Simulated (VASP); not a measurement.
Input of a VASP 6.6.1 run:

POSCAR

```
Rb
1.0
   -3.0954112120      3.0954112120      2.8610779827
    3.0954112120     -3.0954112120      2.8610779827
    3.0954112120      3.0954112120     -2.8610779827
Rb
1
Direct
    0.0000000000      0.0000000000      0.0000000000
```

INCAR.step1

```
SYSTEM = Rb
  PREC = Accurate
  ENCUT = 400
  EDIFF = 1E-5
  ISMEAR = 0
  SIGMA = 0.01
  LREAL = .FALSE.
  LASPH = .TRUE.
  NELM = 200
  ALGO = Normal
  ISIF = 2
  LWAVE = .TRUE.
  LCHARG = .FALSE.
  ISPIN = 2
  MAGMOM = 0.23
  LORBIT = 11
  NBANDS = 14
  GGA = PE
  GGA_COMPAT = .FALSE.
```

INCAR.step2

```
SYSTEM = Rb
  PREC = Accurate
  ENCUT = 400
  EDIFF = 1E-6
  ISMEAR = 0
  SIGMA = 0.01
  LREAL = .FALSE.
  LASPH = .TRUE.
  NELM = 200
  ALGO = Normal
  ISIF = 2
  LWAVE = .FALSE.
  LCHARG = .FALSE.
  ISPIN = 2
  MAGMOM = 0.23
  LORBIT = 11
  GGA = PE
  LHFCALC = .TRUE.
  AEXX = 1.0
  ALDAC = 0.0
  AGGAC = 0.0
  PRECFOCK = Normal
  IVDW = 13
  NBANDS = 14
  ISTART = 1
  GGA_COMPAT = .FALSE.
```

KPOINTS

```
Automatic mesh
0
G
  4 4 4
  0 0 0
```

Potentials or basis: VASP PAW PBE potentials, release 64 (Rb_sv).

Launch:

```console
$ cat potpaw_PBE.64/Rb_sv/POTCAR > POTCAR
$ cp INCAR.step1 INCAR
$ mpirun -np 1 vasp_std > vasp.out
$ cp INCAR.step2 INCAR
$ mpirun -np 1 vasp_std > vasp.out
```

Q: What does it give for the net moment?

A: 0.09 μB per cell.

Q: Predict the dispersion energy per atom.

A: -0.102 eV.

Q: Estimate the pressure.

A: 0.1 GPa.

Stress tensor (GPa, compression positive):
```
 0.20  0.00  0.00
 0.00  0.20  0.00
 0.00  0.00 -0.23
```

Caveat: the k points lie up to 0.37 Å⁻¹ apart; a moment this small can come from the mesh or the smearing; the PAW data sets were made with another functional, which shifts forces and pressure a little.

Cost: the HF+D4 single point behind this took 12 min of wall time on one MPI rank of Intel Xeon Platinum 8375C (Ice Lake). The host was shared, so the time is rough.
